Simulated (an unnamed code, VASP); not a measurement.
# Ge7Au: VASP beside the unnamed code

```
Ge Au
1.0
     5.79795    0.00000    0.00000
     0.00000    5.79795    0.00000
     0.00000    0.00000    5.79795
Ge Au
7 1
Direct
  0.25102 0.25102 0.25102
  0.00000 0.50000 0.50000
  0.50000 0.50000 0.00000
  0.50000 0.00000 0.50000
  0.74898 0.25102 0.74898
  0.74898 0.74898 0.25102
  0.25102 0.74898 0.74898
  0.00000 0.00000 0.00000
```

Change from the starting cell: species swapped into the Si7Ge type (P-43m, No. 215).

Alike in both runs: functional PBE; k mesh 6 × 6 × 6; occupations gaussian, width 0.1 eV; no spin polarisation.

The unnamed code relaxed the structure, and its values are those at the end. VASP's run is a single point on that final structure, the one shown.

```csv
,VASP,unnamed code
version,VASP 6.6.1,unnamed code
potentials or method,"VASP PAW PBE potentials, release 64 (Ge_d, Au)","scalar-relativistic, plane waves, PAW"
plane-wave cutoff (eV),520,420
valence electrons in the cell,109,117
```

```tsv
	VASP	unnamed code	unnamed code less VASP
gap on the k mesh at the Fermi level (eV)	none	none	-
pressure (GPa)	0.0	0.0	+0.02
```

A gap of «none» marks a metal or a gap that the smearing closes. VASP's potentials hold 109 valence electrons a cell and the unnamed code's 117, so a difference there can come from the potentials and not from the codes.

Neither program's run includes spin-orbit coupling.

Run times:

|  | VASP | unnamed code |
| --- | --- | --- |
| wall time | not given | 153 s |
| run on | 1 core | 1 thread |
| processor | AMD EPYC 9R14 (Zen 4) | Intel Xeon Platinum 8259CL (Skylake/Cascade Lake) |
| launch command | `mpirun -np 1 vasp_std > vasp.out` | `dft run input.yaml --threads 1 --pin off --max-ram 2048MiB --backend cpu --events-out ev --progress --plain --runs-dir out` |

Each time is that of a single run on a host shared with other jobs, which can slow it. The unnamed code's time covers its whole relaxation, of 5 steps. The unnamed code was a development build. These times show the scale of the cost.
